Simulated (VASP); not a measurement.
Write the native input for VASP 6.6.1 that does the following.

- Task: single point
- Functional: PBE
- Potentials or basis: VASP PAW PBE potentials, release 64 (Nb_sv, Ta_pv, Si)
- Cutoff: 520 eV
- k mesh: 3 × 3 × 4
- Occupations: gaussian, width 0.1 eV
- Spin: no spin polarisation
- Dipole correction: no
- Further INCAR settings: ALGO = Normal; EDIFF = 1e-06; NBANDS = 52

The structure of TaNbSi lies in POSCAR:

```
TaNbSi
1.0
    6.6435154100      0.0000002400      0.0000000000
   -3.3217570000      5.7534535200      0.0000000000
    0.0000000000      0.0000000000      3.6789910000
Nb Ta Si
3 3 3
Direct
    0.5966302474      0.0065508232      0.4865986353
    0.4170234967      0.4101835344      0.5041289854
   -0.0034529480      0.5843598091      0.4968239933
    0.2400805482     -0.0034090929     -0.0000312586
    0.7553506654      0.7551933467     -0.0053465746
    0.0036217985      0.2506503258      0.0090918950
    0.3326121556      0.6630909430     -0.0030693198
    0.6603979169      0.3170757937     -0.0071690852
   -0.0206528820      0.0005275101      0.5274905538
```

These files were run (other wordings do the same):

INCAR

```
PREC = Accurate
ENCUT = 520
EDIFF = 1E-6
ISMEAR = 0
SIGMA = 0.1
LREAL = False
LASPH = True
NELM = 100
ALGO = Normal
ISIF = 2
LWAVE = False
LCHARG = False
GGA = PE
NBANDS = 52
```

KPOINTS

```
regular mesh
0
Gamma
  3 3 4
```

Potentials or basis: VASP PAW PBE potentials, release 64 (Nb_sv, Ta_pv, Si).

Run with:

```bash
$ cat potpaw_PBE.64/Nb_sv/POTCAR potpaw_PBE.64/Ta_pv/POTCAR potpaw_PBE.64/Si/POTCAR > POTCAR
$ mpirun -np 1 vasp_std > vasp.out
```

Results of the run:

- Pressure: 16.6 GPa
- Largest force: 3.496 eV/Å
- Band gap on the k mesh: zero (bands 42 and 43 overlap by 0.41 eV)

Caveat: the k points lie up to 0.43 Å⁻¹ apart; spin-orbit coupling is left out, which moves the levels of the heavy elements; forces of over 1 eV/Å act on the atoms, so gaps and moduli don't describe the material at rest.

Run time: 2.8 min on 1 thread of Intel(R) Xeon(R) Platinum 8375C CPU @ 2.90GHz (Ice Lake), on a shared host, peak memory 0.32 GiB.
